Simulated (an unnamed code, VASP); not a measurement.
Two plane-wave programs on Hf4O3

```xyz
7
Lattice="4.8017 0.0000 0.0000 0.0000 4.8017 0.0000 0.0000 0.0000 5.0552" Properties=species:S:1:pos:R:3 pbc="T T T"
Hf    1.2034    1.2034    1.2724
Hf    3.5983    3.5983    1.2724
Hf    3.5983    1.2034    3.7828
Hf    1.2034    3.5983    3.7828
O     0.0000    0.0000    0.0000
O     0.0000    0.0000    2.5276
O     2.4008    2.4008    0.0000
```

Alike in both runs: task relaxation of cell and atoms; functional PBE; k mesh 6 × 6 × 6; occupations gaussian, width 0.1 eV; no spin polarisation.

|  | VASP | unnamed code |
| --- | --- | --- |
| version | VASP 6.6.1 | unnamed code |
| potentials or method | VASP PAW PBE potentials, release 64 (Hf_pv, O) | scalar-relativistic, plane waves, PAW |
| plane-wave cutoff (eV) | 600 | 420 |
| valence electrons in the cell | 58 | 122 |

```tsv
	VASP	unnamed code	unnamed code less VASP
gap on the k mesh at the Fermi level, each at its own relaxed structure (eV)	none	none	-
relaxed volume (Å³/atom)	16.48	16.65	+0.175
relaxed length of the cell vector where the two differ most in proportion (Å)	4.784	4.801	+0.0173
```

A gap of «none» marks a metal or a gap that the smearing closes. VASP's potentials hold 58 valence electrons a cell and the unnamed code's 122, so a difference there can come from the potentials and not from the codes.

Neither program's run includes spin-orbit coupling.

Time and hardware:

|  | VASP | unnamed code |
| --- | --- | --- |
| wall time | not given | 61 s |
| run on | 1 core | 3 threads |
| processor | Intel Xeon 8259CL | Arm Neoverse V2 |
| launch command | `mpirun -np 1 vasp_std > vasp.out` | `dft run input.yaml --threads 3 --pin off --max-ram 7680MiB --backend cpu --events-out ev --progress --plain --runs-dir out` |

Each run was timed once on a host shared with other jobs, which can slow it. The unnamed code's time covers its whole relaxation, of 4 steps. The unnamed code was a development build. These times show the scale of the cost.
